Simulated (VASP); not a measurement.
# Al in VASP: single point with PBEsol

Aim: the single point of Al with PBEsol.

Everything below comes from runs of VASP 6.6.1. Logs are shortened: lines on timing, memory, paths and dates and some standing lists are left out, and cuts for length are marked.

**1. The cell of the first run**

The cell holds a slab with vacuum, 8 atoms: a = 4.106 Å, b = 4.106 Å, c = 28.127 Å, α = 90.00°, β = 90.00°, γ = 90.00°.

**2. Single point, PBEsol**

The input, INCAR:

```
PREC = Accurate
ENCUT = 400
EDIFF = 1E-6
ISMEAR = 1
SIGMA = 0.1
LREAL = F
LASPH = T
NELM = 120
ALGO = Normal
ISIF = 2
LWAVE = F
LCHARG = F
LDIPOL = T
IDIPOL = 3
DIPOL = 0.5 0.5 0.688
GGA = PS
NBANDS = 22
GGA_COMPAT = F
NELMDL = -8
```

The input, KPOINTS:

```
Automatic mesh
0
Gamma
  8 8 1
```

The input, POSCAR:

```
Al
1.0
    4.1063487158      0.0000000000      0.0000000000
    0.0000000000      4.1063487158      0.0000000000
    0.0000000000      0.0000000000     28.1269463074
Al
8
Direct
    0.0000000000      0.5000000000      0.5781083043
    0.5000000000      0.0000000000      0.5781083043
    0.5000000000      0.5000000000      0.6535655181
    0.0000000000      0.0000000000      0.6515980653
    0.0000000000      0.5000000000      0.7245091006
    0.5000000000      0.0000000000      0.7245091006
    0.5000000000      0.5000000000      0.7970259289
    0.0000000000      0.0000000000      0.7971030466
```

Potentials or basis: VASP PAW PBE potentials, release 64 (Al).

On the command line:

```console
$ cat potpaw_PBE.64/Al/POTCAR > POTCAR
$ mpirun -np 1 vasp_std > vasp.out
```

OUTCAR:

```text
PREC = Accurate
   ENCUT = 400
   EDIFF = 1E-6
   ISMEAR = 1
   LREAL = F
   LASPH = T
   NELM = 120
   ISIF = 2
   GGA = PS
   NELMDL = -8

 ion  position               nearest neighbor table
   1  0.000  0.500  0.578-   2 2.90   2 2.90   2 2.90   2 2.90   4 2.91   4 2.91   3 2.95   3 2.95

   2  0.500  0.000  0.578-   1 2.90   1 2.90   1 2.90   1 2.90   4 2.91   4 2.91   3 2.95   3 2.95

   3  0.500  0.500  0.654-   5 2.86   6 2.86   6 2.86   5 2.86   4 2.90   4 2.90   4 2.90   4 2.90
                             1 2.95   2 2.95   2 2.95   1 2.95
   4  0.000  0.000  0.652-   5 2.90   6 2.90   5 2.90   6 2.90   3 2.90   3 2.90   3 2.90   3 2.90
                             2 2.91   1 2.91   2 2.91   1 2.91
   5  0.000  0.500  0.725-   3 2.86   3 2.86   7 2.89   7 2.89   8 2.90   8 2.90   4 2.90   4 2.90
                             6 2.90   6 2.90   6 2.90   6 2.90
   6  0.500  0.000  0.725-   3 2.86   3 2.86   7 2.89   7 2.89   8 2.90   8 2.90   4 2.90   4 2.90
                             5 2.90   5 2.90   5 2.90   5 2.90
   7  0.500  0.500  0.797-   5 2.89   6 2.89   6 2.89   5 2.89   8 2.90   8 2.90   8 2.90   8 2.90

   8  0.000  0.000  0.797-   5 2.90   6 2.90   5 2.90   6 2.90   7 2.90   7 2.90   7 2.90   7 2.90

  LATTYP: Found a simple tetragonal cell.
 ALAT       =     4.1063487158
 C/A-ratio  =     6.8496243875

  Lattice vectors:

 A1 = (   4.1063487158,   0.0000000000,   0.0000000000)
 A2 = (   0.0000000000,   4.1063487158,   0.0000000000)
 A3 = (   0.0000000000,   0.0000000000,  28.1269463074)

Analysis of symmetry for initial positions (statically):
=====================================================================
 Subroutine PRICEL returns:
 Original cell was already a primitive cell.

 Routine SETGRP: Setting up the symmetry group for a
 simple tetragonal supercell.

 Subroutine GETGRP returns: Found  8 space group operations
 (whereof  8 operations were pure point group operations)
 out of a pool of 16 trial point group operations.

The static configuration has the point symmetry C_4v.

Analysis of symmetry for dynamics (positions and initial velocities):
=====================================================================
 Subroutine PRICEL returns:
 Original cell was already a primitive cell.

 Routine SETGRP: Setting up the symmetry group for a
 simple tetragonal supercell.

 Subroutine GETGRP returns: Found  8 space group operations
 (whereof  8 operations were pure point group operations)
 out of a pool of 16 trial point group operations.

The dynamic configuration has the point symmetry C_4v.

 Subroutine INISYM returns: Found  8 space group operations
 (whereof  8 operations are pure point group operations),
 and found     1 'primitive' translations

----------------------------------------------------------------------------------------

                                     Primitive cell

  volume of cell :     474.2794

  direct lattice vectors                    reciprocal lattice vectors
     4.106348716  0.000000000  0.000000000     0.243525348  0.000000000  0.000000000
     0.000000000  4.106348716  0.000000000     0.000000000  0.243525348  0.000000000
     0.000000000  0.000000000 28.126946307     0.000000000  0.000000000  0.035553095

  length of vectors
     4.106348716  4.106348716 28.126946307     0.243525348  0.243525348  0.035553095

  position of ions in fractional coordinates (direct lattice)
     0.000000000  0.500000000  0.578108304
     0.500000000  0.000000000  0.578108304
     0.500000000  0.500000000  0.653565518
     0.000000000  0.000000000  0.651598065
     0.000000000  0.500000000  0.724509101
     0.500000000  0.000000000  0.724509101
     0.500000000  0.500000000  0.797025929
     0.000000000  0.000000000  0.797103047

  ion indices of the primitive-cell ions
   primitive index   ion index
                 1           1
                 2           2
                 3           3
                 4           4
                 5           5
                 6           6
                 7           7
                 8           8

----------------------------------------------------------------------------------------

 KPOINTS: Automatic mesh

Automatic generation of k-mesh.
 Grid dimensions read from file:
 generate k-points for:    8    8    1

 Generating k-lattice:

  Cartesian coordinates                     Fractional coordinates (reciprocal lattice)
     0.030440668  0.000000000  0.000000000     0.125000000  0.000000000  0.000000000
     0.000000000  0.030440668  0.000000000     0.000000000  0.125000000  0.000000000
     0.000000000  0.000000000  0.035553095     0.000000000  0.000000000  1.000000000

  Length of vectors
     0.030440668  0.030440668  0.035553095

  Shift w.r.t. Gamma in fractional coordinates (k-lattice)
     0.000000000  0.000000000  0.000000000

 Subroutine IBZKPT returns following result:
 ===========================================

 Found     15 irreducible k-points:

 Following reciprocal coordinates:
            Coordinates               Weight
  0.000000  0.000000  0.000000      1.000000
  0.125000  0.000000  0.000000      4.000000
  0.250000  0.000000  0.000000      4.000000
  0.375000  0.000000  0.000000      4.000000
  0.500000  0.000000  0.000000      2.000000
  0.125000  0.125000  0.000000      4.000000
  0.250000  0.125000  0.000000      8.000000
  0.375000  0.125000  0.000000      8.000000
  0.500000  0.125000  0.000000      4.000000
  0.250000  0.250000  0.000000      4.000000
  0.375000  0.250000  0.000000      8.000000
  0.500000  0.250000  0.000000      4.000000
  0.375000  0.375000  0.000000      4.000000
  0.500000  0.375000  0.000000      4.000000
  0.500000  0.500000  0.000000      1.000000
   k-points           NKPTS =     15   k-points in BZ     NKDIM =     15   number of bands    NBANDS=     22
   number of dos      NEDOS =    301   number of ions     NIONS =      8
   total plane-waves  NPLWV = 150528
   dimension x,y,z NGX =    28 NGY =   28 NGZ =  192
   dimension x,y,z NGXF=    56 NGYF=   56 NGZF=  384
   ions per type =               8
   NGX,Y,Z   is equivalent  to a cutoff of  11.34, 11.34, 11.35 a.u.
   NGXF,Y,Z  is equivalent  to a cutoff of  22.67, 22.67, 22.70 a.u.
 SYSTEM =  unknown system
   PREC   = accura    normal or accurate (medium, high low for compatibility)
   ISTART =      0    job   : 0-new  1-cont  2-samecut
   ICHARG =      2    charge: 1-file 2-atom 10-const
   ISPIN  =      1    spin polarized calculation?
   LNONCOLLINEAR =      F non collinear calculations
   LSORBIT =      F    spin-orbit coupling
   LASPH  =      T    aspherical Exc in radial PAW
   ENCUT  =  400.0 eV  29.40 Ry    5.42 a.u.   6.70  6.70 45.87*2*pi/ulx,y,z
   NELM   =    120;   NELMIN=  2; NELMDL= -8     # of ELM steps
   EDIFF  = 0.1E-05   stopping-criterion for ELM
   LREAL  =      F    real-space projection
   EDIFFG = 0.1E-04   stopping-criterion for IOM
   NSW    =      0    number of steps for IOM
   IBRION =     -1    ionic relax: 0-MD 1-quasi-New 2-CG
   NFREE  =      0    steps in history (QN), initial steepest desc. (CG)
   ISIF   =      2    stress and relaxation
   ISYM   =      2    0-nonsym 1-usesym 2-fastsym
   POTIM  = 0.5000    time-step for ionic-motion
   TEBEG  =    0.0;   TEEND  =   0.0 temperature during run
   PSTRESS=    0.0 pullay stress
   NELECT =      24.0000    total number of electrons
   NUPDOWN=      -1.0000    fix difference up-down
   EMIN   =  10.00;   EMAX   =-10.00  energy-range for DOS
   EFERMI =   0.00;   METHOD = LEGACY
   ISMEAR =     1;   SIGMA  =   0.10  broadening in eV -4-tet -1-fermi 0-gaus
   EFERMI_NEDOS =   21; number of points for ismear=-14 and -15
   IALGO  =     38    algorithm
   IMIX   =      4    mixing-type and parameters
     AMIX     =   0.40;   BMIX     =  1.00
     AMIX_MAG =   1.60;   BMIX_MAG =  1.00
  volume/ion in A,a.u.               =      59.28       400.07
  Fermi-wavevector in a.u.,A,eV,Ry     =   0.605527  1.144281  4.988760  0.366663
  Thomas-Fermi vector in A             =   1.659284
   LORBIT       =      0    0 simple, 1 ext, 2 COOP (PROOUT), +10 PAW based schemes
   GGA     = PS    functional components
   LHFCALC =     F    Hartree Fock is set to
   AEXX    =    0.0000 exact exchange contribution
   IVDW    =     0    specifies the selected vdW correction
   LEPSILON=     F    determine dielectric tensor
   LRPA    =     F    only Hartree local field effects (RPA)
 non-spin polarized calculation
 Methfessel and Paxton  Order N= 1 SIGMA  =   0.10
  energy-cutoff  :      400.00
  volume of cell :      474.28
 maximum number of plane-waves:      8660
 NGX is ok and might be reduce to    28

 dipolmoment           0.000000      0.000000     -0.001260 electrons x Angstroem

 number of electron      23.9999999 magnetization

 dipolmoment           0.000000      0.000000      0.001576 electrons x Angstroem

 Free energy of the ion-electron system (eV)
  ---------------------------------------------------
  ext. energy  EPLUGINS =         0.00000000
  ---------------------------------------------------
  free energy    TOTEN  =       -30.28902512 eV

  energy without entropy =      -30.28602744  energy(sigma->0) =      -30.28802589

 E-fermi :  -0.9039     XC(G=0):  -3.6432

 val. band max:       -0.9219516634   @ k =   0.5000   0.2500   0.0000
 cond. band min:      -0.8461310301   @ k =   0.5000   0.5000   0.0000
 fundamental gap:      0.0758206333
 Fermi energy:        -0.9039060115

 k-point     1 :       0.0000    0.0000    0.0000
  band No.  band energies     occupation
      1     -11.2362      2.00000
      2      -9.8462      2.00000
      3      -7.7888      2.00000
      4      -5.0274      2.00000
      5      -3.2748      2.00000
      6      -3.2748      2.00000
[... 14 lines left out ...]
     21       2.6692      0.00000
     22       3.4671      0.00000
[... 327 lines left out ...]
  band No.  band energies     occupation
      1      -6.9528      2.00000
      2      -6.9168      2.00000
      3      -6.9168      2.00000
      4      -6.9135      2.00000
      5      -5.5830      2.00000
      6      -5.5700      2.00000
[... 14 lines left out ...]
     21       4.9055      0.00000
     22       4.9082      0.00000

------------------------ aborting loop because EDIFF is reached ----------------------------------------

 vacuum level on the upper side and lower side of the slab       (xc-potential included)        -0.134        -0.149

  FORCE on cell =-STRESS in cart. coord.  units (eV):
  Direction    XX          YY          ZZ          XY          YZ          ZX
  --------------------------------------------------------------------------------------
  -------------------------------------------------------------------------------------
  Total       -7.6014949     -7.6014949     -0.9296287      0.0000000     -0.0000000      0.0000000
  in kB      -25.6788371    -25.6788371     -3.1404065      0.0000000     -0.0000000      0.0000000
  external PRESSURE =     -18.1660269 kB  Pullay stress =       0.0000000 kB

 VOLUME and BASIS-vectors are now :
 -----------------------------------------------------------------------------
  energy-cutoff  :      400.00
  volume of cell :      474.28
      direct lattice vectors                 reciprocal lattice vectors
     4.106348716  0.000000000  0.000000000     0.243525348  0.000000000  0.000000000
     0.000000000  4.106348716  0.000000000     0.000000000  0.243525348  0.000000000
     0.000000000  0.000000000 28.126946307     0.000000000  0.000000000  0.035553095

 POSITION                                       TOTAL-FORCE (eV/Angst)
 -----------------------------------------------------------------------------------
      0.00000      2.05317     16.26042        -0.000000     -0.000000      0.118355
      2.05317      0.00000     16.26042        -0.000000      0.000000      0.118355
      2.05317      2.05317     18.38280        -0.000000      0.000000     -0.121940
      0.00000      0.00000     18.32746        -0.000000     -0.000000      0.067044
      0.00000      2.05317     20.37823        -0.000000      0.000000     -0.082289
      2.05317      0.00000     20.37823        -0.000000     -0.000000     -0.082289
      2.05317      2.05317     22.41791         0.000000      0.000000     -0.001505
      0.00000      0.00000     22.42007        -0.000000     -0.000000     -0.015731
 -----------------------------------------------------------------------------------
    total drift:                               -0.000000     -0.000000     -0.000026

  FREE ENERGIE OF THE ION-ELECTRON SYSTEM (eV)
  ---------------------------------------------------
  free  energy   TOTEN  =       -30.2890251208 eV

  energy  without entropy=      -30.2860274389  energy(sigma->0) =      -30.28802589

 vacuum level on the upper side and lower side of the slab         3.370         3.354
```

It took 3.5 min on 1 thread of Intel Xeon 8481C, shared host; peak memory 0.41 GiB.

Results:

* Free energy: -30.2890 eV
* Largest force: 0.122 eV/Å
* Band gap on the k mesh: zero (bands 12 and 13 overlap by 1.48 eV)

Forces on the atoms (eV/Å):
```
Al   0.000  0.000  0.118
Al   0.000  0.000  0.118
Al   0.000  0.000 -0.122
Al   0.000  0.000  0.067
Al   0.000  0.000 -0.082
Al   0.000  0.000 -0.082
Al   0.000  0.000 -0.002
Al   0.000  0.000 -0.016
```

Caveat: the PAW data sets were made with another functional, which shifts forces and pressure a little.

The gap in the log of VASP goes by the Fermi energy; the results here count the filled bands.